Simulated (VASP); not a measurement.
# Ga (P6_3/mmc) in VASP: notebook

Runs on Ga. Level: r2SCAN. Tasks: single point.

All numbers are computed with VASP 6.6.1; they aren't measurements. Logs are shortened: lines on timing, memory, paths and dates and some standing lists are left out, and cuts for length are marked.

### 1 The cell of the first run

It takes space group P6_3/mmc (No. 194, hexagonal). The conventional cell has a = 2.985 Å, b = 2.985 Å, c = 9.280 Å, α = 90.00°, β = 90.00°, γ = 120.00°. Within 3.8 Å of Ga (site symmetry -3m) lie 12 Ga at 2.89 to 2.99 Å. Within 3.8 Å of Ga (site symmetry -6m2) lie 12 Ga at 2.89 to 2.99 Å.

This isn't the form of Ga at room conditions, which is orthorhombic.

### 2 Single point, r2SCAN (17.91 Å³/atom)

The input, POSCAR:

```
Ga
1.0
    2.9852186764      0.0000000000      0.0000000000
   -1.4926093382      2.5852752096      0.0000000000
    0.0000000000      0.0000000000      9.2804562161
Ga
4
Direct
    0.0000000000      0.0000000000      1.0000000000
    0.0000000000      0.0000000000      0.5000000000
    0.3333333333      0.6666666667      0.2500000000
    0.6666666667      0.3333333333      0.7500000000
```

The input, INCAR.step1:

```
SYSTEM = Ga
ALGO     = Normal         ! electronic algorithm
EDIFF    = 1E-4           ! SCF threshold, eV
ENCUT    = 520            ! plane-wave cutoff, eV
GGA      = PE             ! functional
ISMEAR   = -1             ! smearing method
LASPH    = .True.         ! aspherical terms in the spheres
LCHARG   = .False.        ! write CHGCAR
LREAL    = .False.        ! projectors in reciprocal space
LWAVE    = .True.         ! write WAVECAR
NBANDS   = 34             ! bands
NELM     = 60             ! most SCF steps
PREC     = Accurate       ! precision mode
SIGMA    = 0.1            ! smearing width, eV
```

The input, INCAR.step2:

```
SYSTEM = Ga
ALGO     = Normal         ! electronic algorithm
EDIFF    = 1E-6           ! SCF threshold, eV
ENCUT    = 520            ! plane-wave cutoff, eV
ISIF     = 2              ! what is computed and relaxed
ISMEAR   = -1             ! smearing method
ISTART   = 1            
LASPH    = .True.         ! aspherical terms in the spheres
LCHARG   = .False.        ! write CHGCAR
LMIXTAU  = .True.       
LREAL    = .False.        ! projectors in reciprocal space
LWAVE    = .False.        ! write WAVECAR
METAGGA  = R2SCAN         ! meta-GGA
NBANDS   = 34             ! bands
NELM     = 60             ! most SCF steps
PREC     = Accurate       ! precision mode
SIGMA    = 0.1            ! smearing width, eV
```

The input, KPOINTS:

```
k-points
0
Gamma
  14 14 4
  0 0 0
```

Potentials or basis: VASP PAW PBE potentials, release 64 (Ga_d).

The run is started by

```sh
> cat potpaw_PBE.64/Ga_d/POTCAR > POTCAR
> cp INCAR.step1 INCAR
> mpirun -np 1 vasp_std > vasp.out
> cp INCAR.step2 INCAR
> mpirun -np 1 vasp_std > vasp.out
```

OUTCAR:

```text
SYSTEM = Ga
   EDIFF = 1E-6
   ENCUT = 520
   ISIF = 2
   ISMEAR = -1
   ISTART = 1
   LASPH = .True.
   LREAL = .False.
   METAGGA = R2SCAN
   NELM = 60
   PREC = Accurate

 ion  position               nearest neighbor table
   1  0.000  0.000  0.000-   3 2.89   4 2.89   3 2.89   4 2.89   4 2.89   3 2.89
   2  0.000  0.000  0.500-   3 2.89   4 2.89   3 2.89   4 2.89   4 2.89   3 2.89
   3  0.333  0.667  0.250-   1 2.89   2 2.89   1 2.89   2 2.89   1 2.89   2 2.89
   4  0.667  0.333  0.750-   1 2.89   2 2.89   1 2.89   2 2.89   1 2.89   2 2.89

  LATTYP: Found a hexagonal cell.
 ALAT       =     2.9852186764
 C/A-ratio  =     3.1088028122

  Lattice vectors:

 A1 = (   2.9852186764,   0.0000000000,   0.0000000000)
 A2 = (  -1.4926093382,   2.5852752096,   0.0000000000)
 A3 = (   0.0000000000,   0.0000000000,   9.2804562161)

Analysis of symmetry for initial positions (statically):
=====================================================================
 Subroutine PRICEL returns:
 Original cell was already a primitive cell.

 Routine SETGRP: Setting up the symmetry group for a
 hexagonal supercell.

 Subroutine GETGRP returns: Found 24 space group operations
 (whereof 12 operations were pure point group operations)
 out of a pool of 24 trial point group operations.

The static configuration has the point symmetry D_3d.
 The point group associated with its full space group is D_6h.

Analysis of symmetry for dynamics (positions and initial velocities):
=====================================================================
 Subroutine PRICEL returns:
 Original cell was already a primitive cell.

 Routine SETGRP: Setting up the symmetry group for a
 hexagonal supercell.

 Subroutine GETGRP returns: Found 24 space group operations
 (whereof 12 operations were pure point group operations)
 out of a pool of 24 trial point group operations.

The dynamic configuration has the point symmetry D_3d.
 The point group associated with its full space group is D_6h.

 Subroutine INISYM returns: Found 24 space group operations
 (whereof 12 operations are pure point group operations),
 and found     1 'primitive' translations

----------------------------------------------------------------------------------------

                                     Primitive cell

  volume of cell :      71.6230

  direct lattice vectors                    reciprocal lattice vectors
     2.985218676  0.000000000  0.000000000     0.334983835  0.193403007  0.000000000
    -1.492609338  2.585275210  0.000000000     0.000000000  0.386806014  0.000000000
[... 91 lines left out ...]
   EDIFFG = 0.1E-04   stopping-criterion for IOM
   NSW    =      0    number of steps for IOM
   IBRION =     -1    ionic relax: 0-MD 1-quasi-New 2-CG
   NFREE  =      0    steps in history (QN), initial steepest desc. (CG)
   ISIF   =      2    stress and relaxation
   ISYM   =      2    0-nonsym 1-usesym 2-fastsym
   POTIM  = 0.5000    time-step for ionic-motion
   TEBEG  =    0.0;   TEEND  =   0.0 temperature during run
   PSTRESS=    0.0 pullay stress
   NELECT =      52.0000    total number of electrons
   NUPDOWN=      -1.0000    fix difference up-down
   EMIN   =  10.00;   EMAX   =-10.00  energy-range for DOS
   EFERMI =   0.00;   METHOD = LEGACY
   ISMEAR =    -1;   SIGMA  =   0.10  broadening in eV -4-tet -1-fermi 0-gaus
   EFERMI_NEDOS =   21; number of points for ismear=-14 and -15
   IALGO  =     38    algorithm
   IMIX   =      4    mixing-type and parameters
     AMIX     =   0.40;   BMIX     =  1.00
     AMIX_MAG =   1.60;   BMIX_MAG =  1.00
  volume/ion in A,a.u.               =      17.91       120.83
  Fermi-wavevector in a.u.,A,eV,Ry     =   1.471381  2.780507 29.456104  2.164963
  Thomas-Fermi vector in A             =   2.586524
   LORBIT       =      0    0 simple, 1 ext, 2 COOP (PROOUT), +10 PAW based schemes
   METAGGA = R2SCAN    functional components
   LHFCALC =     F    Hartree Fock is set to
   AEXX    =    0.0000 exact exchange contribution
   IVDW    =     0    specifies the selected vdW correction
   LEPSILON=     F    determine dielectric tensor
   LRPA    =     F    only Hartree local field effects (RPA)
 non-spin polarized calculation
  energy-cutoff  :      520.00
  volume of cell :       71.62
 maximum number of plane-waves:      1967
 NGX is ok and might be reduce to    24

 number of electron      52.0000004 magnetization

 Free energy of the ion-electron system (eV)
  ---------------------------------------------------
  ext. energy  EPLUGINS =         0.00000000
  ---------------------------------------------------
  free energy    TOTEN  =       -45.20316785 eV

  energy without entropy =      -45.15345345  energy(sigma->0) =      -45.17831065

 E-fermi :   6.0004     XC(G=0): -12.4868

 val. band max:        5.9697436574   @ k =   0.0714  -0.0000   0.5000
 cond. band min:       6.0300129310   @ k =   0.2143   0.2143   0.5000
 fundamental gap:      0.0602692736
 Fermi energy:         6.0003573407

 k-point     1 :       0.0000    0.0000    0.0000
  band No.  band energies     occupation
      1      -9.6498      2.00000
      2      -9.5691      2.00000
      3      -9.5626      2.00000
      4      -9.5607      2.00000
      5      -9.5607      2.00000
      6      -9.5486      2.00000
[... 877 lines left out ...]
     33      10.3217      0.00000
     34      10.4613      0.00000

 [... further k-points ...]

------------------------ aborting loop because EDIFF is reached ----------------------------------------

  FORCE on cell =-STRESS in cart. coord.  units (eV):
  Direction    XX          YY          ZZ          XY          YZ          ZX
  --------------------------------------------------------------------------------------
  -------------------------------------------------------------------------------------
  Total        0.1556667      0.1556667     -0.0183084     -0.0000000      0.0000000      0.0000000
  in kB        3.4822016      3.4822016     -0.4095515     -0.0000000      0.0000000      0.0000000
  external PRESSURE =       2.1849505 kB  Pullay stress =       0.0000000 kB

 VOLUME and BASIS-vectors are now :
 -----------------------------------------------------------------------------
  energy-cutoff  :      520.00
  volume of cell :       71.62
      direct lattice vectors                 reciprocal lattice vectors
     2.985218676  0.000000000  0.000000000     0.334983835  0.193403007  0.000000000
    -1.492609338  2.585275210  0.000000000     0.000000000  0.386806014  0.000000000
     0.000000000  0.000000000  9.280456216     0.000000000  0.000000000  0.107753323

 POSITION                                       TOTAL-FORCE (eV/Angst)
 -----------------------------------------------------------------------------------
      0.00000      0.00000      0.00000        -0.000000      0.000000      0.000000
      0.00000      0.00000      4.64023        -0.000000      0.000000      0.000000
     -0.00000      1.72352      2.32011        -0.000000      0.000000      0.000000
      1.49261      0.86176      6.96034         0.000000     -0.000000     -0.000000
 -----------------------------------------------------------------------------------
    total drift:                               -0.000000      0.000000      0.000000

  FREE ENERGIE OF THE ION-ELECTRON SYSTEM (eV)
  ---------------------------------------------------
  free  energy   TOTEN  =       -45.2031678521 eV

  energy  without entropy=      -45.1534534516  energy(sigma->0) =      -45.17831065
```

OSZICAR.step1:

```text
N       E                     dE             d eps       ncg     rms          rms(c)
DAV:   1     0.335386538220E+03    0.33539E+03   -0.25535E+04  5368   0.296E+03
DAV:   2     0.286772182759E+02   -0.30671E+03   -0.29929E+03  5040   0.508E+02
DAV:   3    -0.103855297609E+02   -0.39063E+02   -0.38526E+02  5634   0.144E+02
DAV:   4    -0.115944982741E+02   -0.12090E+01   -0.11889E+01  5716   0.281E+01
DAV:   5    -0.116208087992E+02   -0.26311E-01   -0.26288E-01  6196   0.427E+00    0.176E+00
DAV:   6    -0.115261555278E+02    0.94653E-01   -0.18734E-01  6164   0.564E+00    0.902E-01
DAV:   7    -0.115041233624E+02    0.22032E-01   -0.51182E-02  6756   0.208E+00    0.229E-01
DAV:   8    -0.115018880060E+02    0.22354E-02   -0.68737E-03  5390   0.942E-01    0.326E-02
DAV:   9    -0.115018970146E+02   -0.90086E-05   -0.35499E-04  4974   0.165E-01
   1 F= -.11501897E+02 E0= -.11475997E+02  d E =-.517999E-01
```

Run time: 3.9 min. Hardware: 1 thread of Intel Xeon 6975P-C (Granite Rapids), shared host; peak memory 0.28 GiB.

What came out:

* Free energy: -45.2032 eV
* Pressure: 0.2 GPa
* Band gap on the k mesh: zero (bands 26 and 27 overlap by 6.92 eV)

Caveat: the PAW data sets were made with another functional, which shifts forces and pressure a little.

### 3 Single point, r2SCAN (18.62 Å³/atom)

This run uses another cell than the first one, of 18.62 Å³/atom.

The input, POSCAR:

```
Ga
1.0
    3.0245023745      0.0000000000      0.0000000000
   -1.5122511873      2.6192958901      0.0000000000
    0.0000000000      0.0000000000      9.4025814870
Ga
4
Direct
    0.0000000000      0.0000000000      1.0000000000
    0.0000000000      0.0000000000      0.5000000000
    0.3333333333      0.6666666667      0.2500000000
    0.6666666667      0.3333333333      0.7500000000
```

The input, INCAR.step1:

```
PREC     = Accurate       # precision mode
ENCUT    = 520            # plane-wave cutoff, eV
ISMEAR   = -1             # smearing method
SIGMA    = 0.1            # smearing width, eV
LREAL    = F              # projectors in reciprocal space
LASPH    = T              # aspherical terms in the spheres
NELM     = 100            # most SCF steps
NBANDS   = 34             # bands
GGA      = PE             # functional
ALGO     = Normal         # electronic algorithm
EDIFF    = 1E-4           # SCF threshold, eV
LWAVE    = T              # write WAVECAR
LCHARG   = F              # write CHGCAR
```

The input, INCAR.step2:

```
PREC     = Accurate       # precision mode
ENCUT    = 520            # plane-wave cutoff, eV
EDIFF    = 1E-6           # SCF threshold, eV
ISMEAR   = -1             # smearing method
SIGMA    = 0.1            # smearing width, eV
LREAL    = F              # projectors in reciprocal space
LASPH    = T              # aspherical terms in the spheres
NELM     = 100            # most SCF steps
ALGO     = Normal         # electronic algorithm
ISIF     = 2              # what is computed and relaxed
LWAVE    = F              # write WAVECAR
LCHARG   = F              # write CHGCAR
METAGGA  = R2SCAN         # meta-GGA
LMIXTAU  = T            
NBANDS   = 34             # bands
ISTART   = 1
```

The input, KPOINTS:

```
Automatic mesh
0
Gamma
  14 14 4
```

Potentials or basis: VASP PAW PBE potentials, release 64 (Ga_d).

The run is started by

```sh
> cat potpaw_PBE.64/Ga_d/POTCAR > POTCAR
> cp INCAR.step1 INCAR
> mpirun -np 1 vasp_std > vasp.out
> cp INCAR.step2 INCAR
> mpirun -np 1 vasp_std > vasp.out
```

It took 4.1 min on 1 thread of Intel Xeon 6975P-C (Granite Rapids), shared host; peak memory 0.28 GiB.

The run converged. Its results:

```yaml
Free_energy: -45.1875 eV
Pressure: -1.9 GPa
Band_gap_on_the_k_mesh: zero (bands 26 and 27 overlap by 6.65 eV)
```

Stress tensor (GPa, compression positive):
```
-1.70  0.00  0.00
 0.00 -1.70  0.00
 0.00  0.00 -2.25
```

Levels at points of the mesh, in eV from the Fermi level:
| k point | band 23 | band 24 | band 25 | band 26 | band 27 | band 28 | band 29 | band 30 |
| --- | --- | --- | --- | --- | --- | --- | --- | --- |
| (0.00, 0.00, 0.00) | -9.94 | -4.53 | -4.09 | 4.81 | 4.82 | 9.62 | 9.62 | 10.58 |
| (0.50, 0.00, 0.00) | -4.30 | -3.96 | -3.69 | -3.64 | 1.00 | 1.07 | 1.60 | 2.69 |
| (0.00, 0.00, 0.50) | -7.59 | -7.59 | -0.15 | -0.15 | 9.94 | 9.94 | 9.94 | 9.94 |
| (0.50, 0.00, 0.50) | -4.99 | -4.99 | -1.94 | -1.94 | -1.31 | -1.31 | 4.84 | 4.84 |

Caveat: the PAW data sets were made with another functional, which shifts forces and pressure a little.

### 4 Single point, r2SCAN (19.34 Å³/atom)

This run uses another cell than the first one, of 19.34 Å³/atom.

The input, POSCAR:

```
Ga
1.0
    3.0627912794      0.0000000000      0.0000000000
   -1.5313956397      2.6524550544      0.0000000000
    0.0000000000      0.0000000000      9.5216141422
Ga
4
Direct
    0.0000000000      0.0000000000      1.0000000000
    0.0000000000      0.0000000000      0.5000000000
    0.3333333333      0.6666666667      0.2500000000
    0.6666666667      0.3333333333      0.7500000000
```

The input, INCAR.step1:

```
PREC = Accurate
ENCUT = 520
ISMEAR = -1
SIGMA = 0.1
LREAL = False
LASPH = True
NELM = 60
NBANDS = 34
GGA = PE
ALGO = Normal
EDIFF = 1E-4
LWAVE = True
LCHARG = False
```

The input, INCAR.step2:

```
PREC = Accurate
ENCUT = 520
EDIFF = 1E-7
ISMEAR = -1
SIGMA = 0.1
LREAL = False
LASPH = True
NELM = 60
ALGO = Normal
ISIF = 2
LWAVE = False
LCHARG = True
METAGGA = R2SCAN
LMIXTAU = True
LELF = True
LVHAR = True
NBANDS = 34
ISTART = 1
```

KPOINTS is that of step 3.

The run is started by

```sh
> cat potpaw_PBE.64/Ga_d/POTCAR > POTCAR
> cp INCAR.step1 INCAR
> mpirun -np 1 vasp_std > vasp.out
> cp INCAR.step2 INCAR
> mpirun -np 1 vasp_std > vasp.out
```

Wall time 4.9 min (1 thread of Intel Xeon 6975P-C (Granite Rapids), shared host); peak memory 0.28 GiB.

Results (log left out):

```yaml
Free_energy: -45.1388 eV
Pressure: -3.6 GPa
Band_gap_on_the_k_mesh: zero (bands 26 and 27 overlap by 6.40 eV)
```

Stress tensor (GPa, compression positive):
```
-3.36  0.00  0.00
 0.00 -3.36  0.00
 0.00  0.00 -3.99
```

Levels at points of the mesh, in eV from the Fermi level:
```
           k point  band 23  band 24  band 25  band 26  band 27  band 28  band 29  band 30
(0.00, 0.00, 0.00)    -9.68    -4.51    -3.90     4.67     4.69     9.32     9.32    10.26
(0.50, 0.00, 0.00)    -4.29    -3.79    -3.65    -3.47     0.88     1.01     1.61     2.67
(0.00, 0.00, 0.50)    -7.41    -7.41    -0.15    -0.15     9.63     9.63     9.63     9.63
(0.50, 0.00, 0.50)    -4.84    -4.84    -1.88    -1.88    -1.29    -1.29     4.70     4.70
```

Caveat: the cell stands under tension; the PAW data sets were made with another functional, which shifts forces and pressure a little.

### 5 The runs side by side

```csv
cell,gap on the mesh (eV),pressure (GPa)
"a = 2.985, b = 2.985, c = 9.280 Å, angles 90.0, 90.0, 120.0°, 4 atoms",none,0.2
"a = 3.025, b = 3.025, c = 9.403 Å, angles 90.0, 90.0, 120.0°, 4 atoms",none,-1.9
"a = 3.063, b = 3.063, c = 9.522 Å, angles 90.0, 90.0, 120.0°, 4 atoms",none,-3.6
```

Alike in all rows: task single point; level r2SCAN; potentials or basis VASP PAW PBE potentials, release 64 (Ga_d); no spin polarisation; k mesh 14 × 14 × 4; cutoff (eV) 520; smearing fermi-dirac 0.1 eV.

Caveats: the PAW data sets were made with another functional, which shifts forces and pressure a little; the cell stands under tension (at least some runs).

Absolute energies hang on the potentials; compare differences alone.

The gap in the log of VASP goes by the Fermi energy; the results here count the filled bands.